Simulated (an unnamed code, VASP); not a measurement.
# BaNaF in VASP and in the unnamed code

File INCAR:

```
  ALGO = Normal
  EDIFF = 1E-7
  EDIFFG = -0.04
  ENCUT = 1130
  GGA = PE
  GGA_COMPAT = False
  IBRION = 2
  ISIF = 3
  ISMEAR = 0
  LASPH = True
  LCHARG = False
  LREAL = False
  LWAVE = False
  NELM = 120
  NELMIN = 4
  NSW = 90
  PREC = Accurate
  SIGMA = 0.1
```

KPOINTS

```
k-points
0
Gamma
  6 6 4
```

Contents of POSCAR:

```
BaNaF
1.0
    4.4271390600      0.0000000000      0.0000000000
   -2.2135695300      3.8340148900      0.0000000000
    0.0000000000      0.0000000000      4.3696844000
Na Ba F
1 1 1
Direct
    0.0000000000      0.0000000000      0.0000000000
    0.3333333300      0.6666666700      0.5000000000
    0.6666666700      0.3333333300      0.5000000000
```

Input for the unnamed code:

```yaml
crystal:
  lattice:
    - [4.42713906, 0.0, 0.0]
    - [-2.21356953, 3.83401489, 0.0]
    - [0.0, 0.0, 4.3696844]
  atoms:
    - { symbol: Na, position: [0.0, 0.0, 0.0] }
    - { symbol: Ba, position: [0.33333333, 0.66666667, 0.5] }
    - { symbol: F, position: [0.66666667, 0.33333333, 0.5] }
basis:
  ecutwfc: 420
kpoints:
  mp_grid: { grid: [6, 6, 4] }
hamiltonian:
  xc: pbe
scf:
  occupations: { method: gaussian, width: 0.1 }
  lower_state_search: "off"
output:
  forces: true
  stress: true
  eigenvalues: true
relax:
  adjacent_minimum: "off"
  f_tol: 0.04
  max_steps: 70
  cell: { stress_tol: 0.4 }
```

Change from the starting cell: species swapped into the HoCuSi type (P-6m2, No. 187).

Alike in both runs: task relaxation of cell and atoms; functional PBE; k mesh 6 × 6 × 4; occupations gaussian, width 0.1 eV; no spin polarisation.

```csv
,VASP,unnamed code
version,VASP 6.6.1,unnamed code
potentials or method,"VASP PAW PBE potentials, release 64 (Na_sv, Ba_sv, F), cutoff 1130 eV","scalar-relativistic, plane waves, PAW"
valence electrons in the cell,26,26
```

|  | VASP | unnamed code | unnamed code less VASP |
| --- | --- | --- | --- |
| gap on the k mesh at the Fermi level, each at its own relaxed structure (eV) | none | none | - |
| relaxed volume (Å³/atom) | 36.23 | 38.29 | +2.062 |
| relaxed length of the cell vector where the two differ most in proportion (Å) | 6.201 | 6.722 | +0.5213 |

A gap of «none» marks a metal or a gap that the smearing closes. One of these differences is far larger than is usual between the two programs; its cause wasn't traced.

Spin-orbit coupling is off throughout. Noted on VASP's run: the volume moved by over 15 %.

Run times:

|  | VASP | unnamed code |
| --- | --- | --- |
| wall time | not given | 95 s |
| run on | 1 core | 1 thread |
| processor | Intel Xeon Platinum 8259CL (Skylake/Cascade Lake) | Intel Xeon Platinum 8259CL (Skylake/Cascade Lake) |
| launch command | `mpirun -np 1 vasp_std > vasp.out` | `dft run input.yaml --threads 1 --pin off --max-ram 2560MiB --backend cpu --events-out ev --progress --plain --runs-dir out` |

Each time is that of a single run on a shared host, so it is rough. The unnamed code's time covers its whole relaxation, of 17 steps. The unnamed code was a development build.
